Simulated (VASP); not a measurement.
# Cr (Fd-3m) in VASP: notebook

The runs below take Cr through single point, relaxation of cell and atoms, with PBEsol.

Program: VASP 6.6.1. These are calculated values, not measurements. Logs are shortened: lines on timing, memory, paths and dates and some standing lists are left out, and cuts for length are marked.

### 1 The cell of the first run

It takes space group Fd-3m (No. 227, cubic). Conventional cell: a = 5.143 Å, b = 5.143 Å, c = 5.143 Å, α = 90.00°, β = 90.00°, γ = 90.00°. Within 2.9 Å of Cr (site symmetry -43m) lie 4 Cr at 2.23 Å.

This isn't the form of Cr at room conditions, which is bcc.

### 2 Single point, PBEsol (17.01 Å³/atom)

INCAR

```
SYSTEM = Cr
ALGO = Normal
EDIFF = 1E-6
ENCUT = 500
GGA = PS
GGA_COMPAT = .False.
ISIF = 2
ISMEAR = -1
LASPH = .True.
LCHARG = .False.
LREAL = .False.
LWAVE = .False.
NBANDS = 19
NELM = 120
PREC = Accurate
SIGMA = 0.1
```

KPOINTS

```
k-points
0
Gamma
  12 12 12
  0 0 0
```

POSCAR

```
Cr
1.0
    0.0000000000      2.5717046861      2.5717046861
    2.5717046861      0.0000000000      2.5717046861
    2.5717046861      2.5717046861      0.0000000000
Cr
2
Direct
    0.1250000000      0.1250000000      0.1250000000
    0.8750000000      0.8750000000      0.8750000000
```

Potentials or basis: VASP PAW PBE potentials, release 64 (Cr_pv).

On the command line:

```bash
$ cat potpaw_PBE.64/Cr_pv/POTCAR > POTCAR
$ mpirun -np 1 vasp_std > vasp.out
```

OUTCAR:

```text
SYSTEM = Cr
   EDIFF = 1E-6
   ENCUT = 500
   GGA = PS
   ISIF = 2
   ISMEAR = -1
   LASPH = .True.
   LREAL = .False.
   NELM = 120
   PREC = Accurate

 ion  position               nearest neighbor table
   1  0.125  0.125  0.125-   2 2.23   2 2.23   2 2.23   2 2.23
   2  0.875  0.875  0.875-   1 2.23   1 2.23   1 2.23   1 2.23

  LATTYP: Found a face centered cubic cell.
 ALAT       =     5.1434093722

  Lattice vectors:

 A1 = (   0.0000000000,   2.5717046861,   2.5717046861)
 A2 = (   2.5717046861,   0.0000000000,   2.5717046861)
 A3 = (   2.5717046861,   2.5717046861,   0.0000000000)

Analysis of symmetry for initial positions (statically):
=====================================================================
 Subroutine PRICEL returns:
 Original cell was already a primitive cell.

 Routine SETGRP: Setting up the symmetry group for a
 face centered cubic supercell.

 Subroutine GETGRP returns: Found 48 space group operations
 (whereof 12 operations were pure point group operations)
 out of a pool of 48 trial point group operations.

The static configuration has the point symmetry D_3d.
 The point group associated with its full space group is O_h .

Analysis of symmetry for dynamics (positions and initial velocities):
=====================================================================
 Subroutine PRICEL returns:
 Original cell was already a primitive cell.

 Routine SETGRP: Setting up the symmetry group for a
 face centered cubic supercell.

 Subroutine GETGRP returns: Found 48 space group operations
 (whereof 12 operations were pure point group operations)
 out of a pool of 48 trial point group operations.

The dynamic configuration has the point symmetry D_3d.
 The point group associated with its full space group is O_h .

 Subroutine INISYM returns: Found 48 space group operations
 (whereof 12 operations are pure point group operations),
 and found     1 'primitive' translations

----------------------------------------------------------------------------------------

                                     Primitive cell

  volume of cell :      34.0168

  direct lattice vectors                    reciprocal lattice vectors
     0.000000000  2.571704686  2.571704686    -0.194423568  0.194423568  0.194423568
     2.571704686  0.000000000  2.571704686     0.194423568 -0.194423568  0.194423568
     2.571704686  2.571704686  0.000000000     0.194423568  0.194423568 -0.194423568

  length of vectors
     3.636939646  3.636939646  3.636939646     0.336751497  0.336751497  0.336751497

  position of ions in fractional coordinates (direct lattice)
     0.125000000  0.125000000  0.125000000
     0.875000000  0.875000000  0.875000000

  ion indices of the primitive-cell ions
   primitive index   ion index
                 1           1
                 2           2

----------------------------------------------------------------------------------------

 KPOINTS: k-points

Automatic generation of k-mesh.
 Grid dimensions read from file:
 generate k-points for:   12   12   12

 Generating k-lattice:

  Cartesian coordinates                     Fractional coordinates (reciprocal lattice)
    -0.016201964  0.016201964  0.016201964     0.083333333  0.000000000  0.000000000
     0.016201964 -0.016201964  0.016201964     0.000000000  0.083333333  0.000000000
     0.016201964  0.016201964 -0.016201964     0.000000000  0.000000000  0.083333333

  Length of vectors
     0.028062625  0.028062625  0.028062625

  Shift w.r.t. Gamma in fractional coordinates (k-lattice)
     0.000000000  0.000000000  0.000000000

 Subroutine IBZKPT returns following result:
 ===========================================

 Found     72 irreducible k-points:

 Following reciprocal coordinates:
            Coordinates               Weight
  0.000000  0.000000  0.000000      1.000000
  0.083333  0.000000  0.000000      8.000000
  0.166667  0.000000  0.000000      8.000000
  0.250000  0.000000  0.000000      8.000000
  0.333333  0.000000  0.000000      8.000000
  0.416667  0.000000  0.000000      8.000000
[... 16 lines left out ...]
  0.500000  0.166667  0.000000     24.000000
 -0.416667  0.166667  0.000000     24.000000
 [... further k-points ...]
   k-points           NKPTS =     72   k-points in BZ     NKDIM =     72   number of bands    NBANDS=     19
   number of dos      NEDOS =    301   number of ions     NIONS =      2
   total plane-waves  NPLWV =  21952
   dimension x,y,z NGX =    28 NGY =   28 NGZ =   28
   dimension x,y,z NGXF=    56 NGYF=   56 NGZF=   56
   ions per type =               2
   NGX,Y,Z   is equivalent  to a cutoff of  12.80, 12.80, 12.80 a.u.
   NGXF,Y,Z  is equivalent  to a cutoff of  25.60, 25.60, 25.60 a.u.
 SYSTEM =  Cr
   PREC   = accura    normal or accurate (medium, high low for compatibility)
   ISTART =      0    job   : 0-new  1-cont  2-samecut
   ICHARG =      2    charge: 1-file 2-atom 10-const
   ISPIN  =      1    spin polarized calculation?
   LNONCOLLINEAR =      F non collinear calculations
   LSORBIT =      F    spin-orbit coupling
   LASPH  =      T    aspherical Exc in radial PAW
   ENCUT  =  500.0 eV  36.75 Ry    6.06 a.u.   6.63  6.63  6.63*2*pi/ulx,y,z
   NELM   =    120;   NELMIN=  2; NELMDL= -5     # of ELM steps
   EDIFF  = 0.1E-05   stopping-criterion for ELM
   LREAL  =      F    real-space projection
   EDIFFG = 0.1E-04   stopping-criterion for IOM
   NSW    =      0    number of steps for IOM
   IBRION =     -1    ionic relax: 0-MD 1-quasi-New 2-CG
   NFREE  =      0    steps in history (QN), initial steepest desc. (CG)
   ISIF   =      2    stress and relaxation
   ISYM   =      2    0-nonsym 1-usesym 2-fastsym
   POTIM  = 0.5000    time-step for ionic-motion
   TEBEG  =    0.0;   TEEND  =   0.0 temperature during run
   PSTRESS=    0.0 pullay stress
   NELECT =      24.0000    total number of electrons
   NUPDOWN=      -1.0000    fix difference up-down
   EMIN   =  10.00;   EMAX   =-10.00  energy-range for DOS
   EFERMI =   0.00;   METHOD = LEGACY
   ISMEAR =    -1;   SIGMA  =   0.10  broadening in eV -4-tet -1-fermi 0-gaus
   EFERMI_NEDOS =   21; number of points for ismear=-14 and -15
   IALGO  =     38    algorithm
   IMIX   =      4    mixing-type and parameters
     AMIX     =   0.40;   BMIX     =  1.00
     AMIX_MAG =   1.60;   BMIX_MAG =  1.00
  volume/ion in A,a.u.               =      17.01       114.78
  Fermi-wavevector in a.u.,A,eV,Ry     =   1.457407  2.754100 28.899248  2.124035
  Thomas-Fermi vector in A             =   2.574212
   LORBIT       =      0    0 simple, 1 ext, 2 COOP (PROOUT), +10 PAW based schemes
   GGA     = PS    functional components
   LHFCALC =     F    Hartree Fock is set to
   AEXX    =    0.0000 exact exchange contribution
   IVDW    =     0    specifies the selected vdW correction
   LEPSILON=     F    determine dielectric tensor
   LRPA    =     F    only Hartree local field effects (RPA)
 non-spin polarized calculation
  energy-cutoff  :      500.00
  volume of cell :       34.02
 maximum number of plane-waves:       886
   NGX = 13   NGY = 13   NGZ = 13

 number of electron      23.9999985 magnetization

 Free energy of the ion-electron system (eV)
  ---------------------------------------------------
  ext. energy  EPLUGINS =         0.00000000
  ---------------------------------------------------
  free energy    TOTEN  =       -15.94988643 eV

  energy without entropy =      -15.80971720  energy(sigma->0) =      -15.87980182

 E-fermi :   5.8101     XC(G=0): -11.3476

 val. band max:        5.8073655010   @ k =   0.5000   0.0833   0.0000
 cond. band min:       5.8119481909   @ k =   0.5000   0.3333   0.0000
 fundamental gap:      0.0045826899
 Fermi energy:         5.8101431672

 k-point     1 :       0.0000    0.0000    0.0000
  band No.  band energies     occupation
      1     -36.6814      2.00000
      2     -36.6814      2.00000
      3     -36.6814      2.00000
      4     -35.9300      2.00000
      5     -35.9300      2.00000
      6     -35.9300      2.00000
[... 11 lines left out ...]
     18      14.1253      0.00000
     19      14.1257      0.00000

 k-point     2 :       0.0833    0.0000    0.0000
  band No.  band energies     occupation
      1     -36.6881      2.00000
      2     -36.6881      2.00000
      3     -36.6815      2.00000
      4     -35.9314      2.00000
      5     -35.9233      2.00000
      6     -35.9233      2.00000
[... 11 lines left out ...]
     18      14.1254      0.00000
     19      14.1257      0.00000

 k-point     3 :       0.1667    0.0000    0.0000
  band No.  band energies     occupation
      1     -36.7058      2.00000
      2     -36.7058      2.00000
      3     -36.6820      2.00000
      4     -35.9347      2.00000
      5     -35.9054      2.00000
      6     -35.9054      2.00000
[... 11 lines left out ...]
     18      14.1253      0.00000
     19      14.1268      0.00000

 k-point     4 :       0.2500    0.0000    0.0000
  band No.  band energies     occupation
      1     -36.7287      2.00000
      2     -36.7287      2.00000
      3     -36.6832      2.00000
      4     -35.9387      2.00000
      5     -35.8822      2.00000
      6     -35.8822      2.00000
[... 11 lines left out ...]
     18      13.3697      0.00000
     19      14.1258      0.00000

 k-point     5 :       0.3333    0.0000    0.0000
  band No.  band energies     occupation
      1     -36.7504      2.00000
      2     -36.7504      2.00000
      3     -36.6849      2.00000
      4     -35.9420      2.00000
      5     -35.8600      2.00000
      6     -35.8600      2.00000
[... 11 lines left out ...]
     18      11.6001      0.00000
     19      14.1256      0.00000
[... 334 lines left out ...]
      2     -36.7783      2.00000
      3     -36.5940      2.00000
      4     -36.0294      2.00000
      5     -35.8324      2.00000
      6     -35.8266      2.00000
[... 11 lines left out ...]
     18      12.7199      0.00000
     19      14.1254      0.00000

 k-point    22 :       0.4167    0.1667    0.0000
  band No.  band energies     occupation
      1     -36.8146      2.00000
      2     -36.7921      2.00000
      3     -36.5802      2.00000
      4     -36.0446      2.00000
      5     -35.8184      2.00000
      6     -35.8019      2.00000
[... 11 lines left out ...]
     18      11.0478      0.00000
     19      14.1257      0.00000

 k-point    23 :       0.5000    0.1667    0.0000
  band No.  band energies     occupation
      1     -36.8345      2.00000
      2     -36.7956      2.00000
      3     -36.5739      2.00000
      4     -36.0512      2.00000
      5     -35.8146      2.00000
      6     -35.7841      2.00000
[... 11 lines left out ...]
     18       9.8806      0.00000
     19      14.1252      0.00000

 k-point    24 :      -0.4167    0.1667    0.0000
  band No.  band energies     occupation
      1     -36.8419      2.00000
      2     -36.7881      2.00000
      3     -36.5781      2.00000
      4     -36.0465      2.00000
      5     -35.8220      2.00000
      6     -35.7774      2.00000
[... 11 lines left out ...]
     18       9.7347      0.00000
     19      13.7507      0.00000

 [... further k-points ...]

------------------------ aborting loop because EDIFF is reached ----------------------------------------

  FORCE on cell =-STRESS in cart. coord.  units (eV):
  Direction    XX          YY          ZZ          XY          YZ          ZX
  --------------------------------------------------------------------------------------
  -------------------------------------------------------------------------------------
  Total       -1.5938992     -1.5938992     -1.5938992      0.0000000      0.0000000      0.0000000
  in kB      -75.0720283    -75.0720283    -75.0720283      0.0000000      0.0000000      0.0000000
  external PRESSURE =     -75.0720283 kB  Pullay stress =       0.0000000 kB

 VOLUME and BASIS-vectors are now :
 -----------------------------------------------------------------------------
  energy-cutoff  :      500.00
  volume of cell :       34.02
      direct lattice vectors                 reciprocal lattice vectors
     0.000000000  2.571704686  2.571704686    -0.194423568  0.194423568  0.194423568
     2.571704686  0.000000000  2.571704686     0.194423568 -0.194423568  0.194423568
     2.571704686  2.571704686  0.000000000     0.194423568  0.194423568 -0.194423568

 POSITION                                       TOTAL-FORCE (eV/Angst)
 -----------------------------------------------------------------------------------
      0.64293      0.64293      0.64293        -0.000000      0.000000      0.000000
      4.50048      4.50048      4.50048         0.000000     -0.000000     -0.000000
 -----------------------------------------------------------------------------------
    total drift:                                0.000000     -0.000000     -0.000000

  FREE ENERGIE OF THE ION-ELECTRON SYSTEM (eV)
  ---------------------------------------------------
  free  energy   TOTEN  =       -15.9498864303 eV

  energy  without entropy=      -15.8097172032  energy(sigma->0) =      -15.87980182
```

It used 30 s of CPU time on 1 thread of Intel Xeon 8259CL, on a shared host.

Results:

| Item | Value |
| --- | --- |
| Free energy | -15.9499 eV |
| Pressure | -7.5 GPa |
| Band gap on the k mesh | zero (bands 12 and 13 overlap by 0.47 eV) |

Levels at points of the mesh, in eV from the Fermi level:
```csv
k point,band 10,band 11,band 12,band 13,band 14,band 15
"(0.00, 0.00, 0.00)",-1.00,-1.00,-1.00,1.06,1.06,1.06
"(0.50, 0.00, 0.00)",-1.36,-1.02,-1.02,-0.05,1.77,1.77
"(0.50, 0.50, 0.00)",-0.92,-0.14,-0.14,0.75,0.75,2.93
```

Caveat: the cell stands under tension; the PAW data sets were made with another functional, which shifts forces and pressure a little; the run has no spin polarisation. Spin polarisation is off, so any magnetic state and its effect on volume and gap are missing.

### 3 Single point, PBEsol (17.64 Å³/atom)

This run uses another cell than the first one, of 17.64 Å³/atom.

INCAR

```
SYSTEM = Cr
ALGO = Normal ; EDIFF = 1E-6
ENCUT = 500 ; GGA = PS
GGA_COMPAT = .False. ; ISIF = 2
ISMEAR = -1 ; LASPH = .True.
LCHARG = .False. ; LREAL = .False.
LWAVE = .False. ; NBANDS = 19
NELM = 120 ; PREC = Accurate
SIGMA = 0.1
```

KPOINTS is that of step 2.

POSCAR

```
Cr
1.0
    0.0000000000      2.6030700296      2.6030700296
    2.6030700296      0.0000000000      2.6030700296
    2.6030700296      2.6030700296      0.0000000000
Cr
2
Direct
    0.1250000000      0.1250000000      0.1250000000
    0.8750000000      0.8750000000      0.8750000000
```

Potentials or basis: VASP PAW PBE potentials, release 64 (Cr_pv).

On the command line:

```bash
$ cat potpaw_PBE.64/Cr_pv/POTCAR > POTCAR
$ mpirun -np 1 vasp_std > vasp.out
```

It took 41 s on 1 thread of Intel Xeon 8259CL, shared host; peak memory 0.18 GiB.

The run converged. Its results:

* Free energy: -15.8802 eV
* Pressure: -10.4 GPa
* Band gap on the k mesh: zero (bands 12 and 13 overlap by 0.45 eV)

Levels at points of the mesh, in eV from the Fermi level:
```csv
k point,band 10,band 11,band 12,band 13,band 14,band 15
"(0.00, 0.00, 0.00)",-0.95,-0.95,-0.95,1.04,1.04,1.04
"(0.50, 0.00, 0.00)",-1.26,-0.96,-0.96,-0.08,1.70,1.70
"(0.50, 0.50, 0.00)",-0.86,-0.20,-0.20,0.75,0.75,2.81
```

Caveat: the cell stands under tension; the PAW data sets were made with another functional, which shifts forces and pressure a little; the run has no spin polarisation. Spin polarisation is off, so any magnetic state and its effect on volume and gap are missing.

### 4 Relaxation of cell and atoms, PBEsol, collinear spin, ferromagnetic start

This run uses another cell than the first one, of 16.19 Å³/atom.

INCAR

```
SYSTEM = Cr
  PREC = Accurate
  ENCUT = 500
  EDIFF = 1E-7
  ISMEAR = -1
  SIGMA = 0.05
  LREAL = .FALSE.
  LASPH = .TRUE.
  NELM = 200
  ALGO = Normal
  ISIF = 3
  LWAVE = .FALSE.
  LCHARG = .FALSE.
  ISPIN = 2
  MAGMOM = 1.5 1.5
  LORBIT = 11
  LMAXMIX = 4
  GGA = PS
  IBRION = 2
  NSW = 80
  EDIFFG = -0.01
  GGA_COMPAT = .FALSE.
  NELMIN = 4
```

KPOINTS

```
Automatic mesh
0
G
  11 11 11
  0 0 0
```

POSCAR

```
Cr
1.0
    0.0000000000      2.5297724266      2.5297724266
    2.5297724266      0.0000000000      2.5297724266
    2.5297724266      2.5297724266      0.0000000000
Cr
2
Direct
    0.1250000000      0.1250000000      0.1250000000
    0.8750000000      0.8750000000      0.8750000000
```

On the command line:

```bash
$ cat potpaw_PBE.64/Cr_pv/POTCAR > POTCAR
$ mpirun -np 1 vasp_std > vasp.out
```

It took 3.6 min on 1 thread of Oxide Virtual Turin-like, shared host; peak memory 0.17 GiB.

The run converged. Its results:

| Property | Result |
| --- | --- |
| Free energy | -15.9620 eV |
| Relaxed volume | 15.75 Å³/atom |
| Relaxed cell | a = 3.545 Å, b = 3.545 Å, c = 3.545 Å, α = 60.00°, β = 60.00°, γ = 60.00° |
| Space group after relaxing (to 0.1 Å) | Fd-3m (No. 227) |
| Energy gained by relaxing | 4.4 meV/atom |
| Ionic steps | 3 |
| Pressure after relaxing | 0.0 GPa |
| Band gap on the k mesh | zero (filled and empty bands overlap) |
| Net moment | 0.00 μB per cell |
| Valence electrons inside the program's atomic spheres | Cr 11.20 |

The path:
```csv
step,energy change (eV),largest force (eV/Å),pressure (GPa),volume (Å³)
1,0.0000,0.0000,-3.12,32.38
2,-0.0050,0.0000,2.20,30.92
3,-0.0088,0.0000,-0.01,31.49
```

Final structure:
```
CELL_PARAMETERS angstrom
0.00000 2.50642 2.50642
2.50642 0.00000 2.50642
2.50642 2.50642 0.00000
ATOMIC_POSITIONS crystal
Cr 0.12500 0.12500 0.12500
Cr 0.87500 0.87500 0.87500
```

Levels at points of the mesh, in eV from the Fermi level:
Spin up:
| k point | band 10 | band 11 | band 12 | band 13 | band 14 | band 15 |
| --- | --- | --- | --- | --- | --- | --- |
| (0.00, 0.00, 0.00) | -1.12 | -1.12 | -1.12 | 1.12 | 1.12 | 1.12 |
Spin down:
| k point | band 8 | band 9 | band 10 | band 11 | band 12 | band 13 | band 14 | band 15 | band 16 | band 17 |
| --- | --- | --- | --- | --- | --- | --- | --- | --- | --- | --- |
| (0.00, 0.00, 0.00) | -1.69 | -1.69 | -1.12 | -1.12 | -1.12 | 1.12 | 1.12 | 1.12 | 3.30 | 3.30 |

Caveat: the moments typed at the start vanished in this run; the PAW data sets were made with another functional, which shifts forces and pressure a little.

### 5 Single point, PBEsol, collinear spin, ferromagnetic start

This run uses another cell than the first one, of 15.70 Å³/atom.

INCAR

```
SYSTEM = Cr
PREC = Accurate ; ENCUT = 500
EDIFF = 1E-6 ; ISMEAR = -1
SIGMA = 0.05 ; LREAL = .False.
LASPH = .True. ; NELM = 200
ALGO = Normal ; ISIF = 2
LWAVE = .False. ; LCHARG = .False.
ISPIN = 2 ; MAGMOM = 1.5 1.5
LORBIT = 11 ; LMAXMIX = 4
GGA = PS ; NBANDS = 23
GGA_COMPAT = .False.
```

KPOINTS

```
regular mesh
0
Gamma
  18 18 18
  0 0 0
```

POSCAR

```
Cr
1.0
    0.0000000000      2.5042186553      2.5042186553
    2.5042186553      0.0000000000      2.5042186553
    2.5042186553      2.5042186553      0.0000000000
Cr
2
Direct
    0.1250000000      0.1250000000      0.1250000000
    0.8750000000      0.8750000000      0.8750000000
```

On the command line:

```bash
$ cat potpaw_PBE.64/Cr_pv/POTCAR > POTCAR
$ mpirun -np 1 vasp_std > vasp.out
```

It took 5.4 min on 1 thread of Oxide Virtual Turin-like, shared host; peak memory 0.27 GiB.

Results (log left out):

- Free energy: -15.9616 eV
- Pressure: 0.2 GPa
- Band gap on the k mesh: zero (filled and empty bands overlap)
- Net moment: 0.00 μB per cell
- Valence electrons inside the program's atomic spheres: Cr 11.21

Levels at points of the mesh, in eV from the Fermi level:
Spin up:
| k point | band 8 | band 9 | band 10 | band 11 | band 12 | band 13 | band 14 | band 15 | band 16 | band 17 |
| --- | --- | --- | --- | --- | --- | --- | --- | --- | --- | --- |
| (0.00, 0.00, 0.00) | -1.70 | -1.70 | -1.12 | -1.12 | -1.12 | 1.12 | 1.12 | 1.12 | 3.31 | 3.31 |
| (0.50, 0.00, 0.00) | -2.12 | -1.60 | -1.60 | -1.16 | -1.16 | 0.02 | 1.91 | 1.91 | 2.93 | 2.93 |
| (0.50, 0.50, 0.00) | -2.84 | -1.07 | -1.07 | -0.01 | -0.01 | 0.74 | 0.74 | 3.17 | 3.17 | 4.29 |
Spin down:
```tsv
k point	band 10	band 11	band 12	band 13	band 14	band 15
(0.00, 0.00, 0.00)	-1.12	-1.12	-1.12	1.12	1.12	1.12
(0.50, 0.00, 0.00)	-1.60	-1.16	-1.16	0.02	1.91	1.91
(0.50, 0.50, 0.00)	-1.07	-0.01	-0.01	0.74	0.74	3.17
```

Caveat: an empty level that is flat over the whole mesh can mark a ghost state of the potentials, or a narrow d or f band; the moments typed at the start vanished in this run; the PAW data sets were made with another functional, which shifts forces and pressure a little.

The gap in the log of VASP goes by the Fermi energy; the results here count the filled bands.